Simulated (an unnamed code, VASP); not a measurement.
**Two plane-wave programs on H17O8F**

```
CELL_PARAMETERS angstrom
6.49507 0.00000 0.00000
0.00000 6.49507 0.00000
0.00000 0.00000 6.49507
ATOMIC_POSITIONS crystal
O 0.19773 0.82125 0.33592
O 0.58962 0.44310 0.32880
O 0.29260 0.01813 0.85001
O 0.90937 0.62416 0.09147
O 0.56221 0.09407 0.54632
O 0.54960 0.87769 0.14862
O 0.50200 0.42359 0.91145
O 0.12657 0.24115 0.17656
H 0.33829 0.82135 0.26740
H 0.15445 0.96658 0.33399
H 0.72255 0.51283 0.32560
H 0.55735 0.43147 0.18055
H 0.38275 0.05852 0.73068
H 0.21597 0.89600 0.80569
H 0.97329 0.48638 0.08905
H 0.01275 0.70597 0.16760
H 0.57631 0.22863 0.47354
H 0.57836 0.99635 0.43297
H 0.65299 0.77629 0.10490
H 0.48139 0.93232 0.02272
H 0.40779 0.49703 0.81919
H 0.62962 0.41102 0.83385
H 0.18908 0.18180 0.05016
H 0.23814 0.31650 0.24233
H 0.20621 0.70515 0.53001
F 0.20525 0.62701 0.66458
```

Alike in both runs: functional PBE; k mesh 1 × 1 × 1; occupations fermi-dirac, width 0.02 eV; no spin polarisation.

The unnamed code relaxed the structure, and its values are those at the end. VASP's run is a single point on that final structure, the one shown.

|  | VASP | unnamed code |
| --- | --- | --- |
| version | VASP 6.6.1 | unnamed code |
| potentials or method | VASP PAW PBE potentials, release 64 (O_h, H_h, F_h) | scalar-relativistic, plane waves, PAW |
| plane-wave cutoff (eV) | 1010 | 420 |
| valence electrons in the cell | 72 | 72 |

```csv
,VASP,unnamed code,unnamed code less VASP
rms of the force components (eV/Å),0.073,0.074,+0.0015
```

With one functional, cell and mesh, what is left measures potentials, basis and numerics. The unnamed code's warnings: xc potential rough in thin density.

The k mesh is coarse, so the values compare programs but aren't converged.

How long it took:

- unnamed code: 36 s of wall time on 1 thread of an Arm Neoverse V1, started by `dft run input.yaml --threads 1 --pin off --max-ram 3072MiB --backend cpu --events-out ev --progress --plain --runs-dir out`.

Each run was timed once on a host shared with other jobs, which can slow it. The unnamed code's time covers its whole relaxation, of 15 steps. The unnamed code was a development build. These times show the scale of the cost.
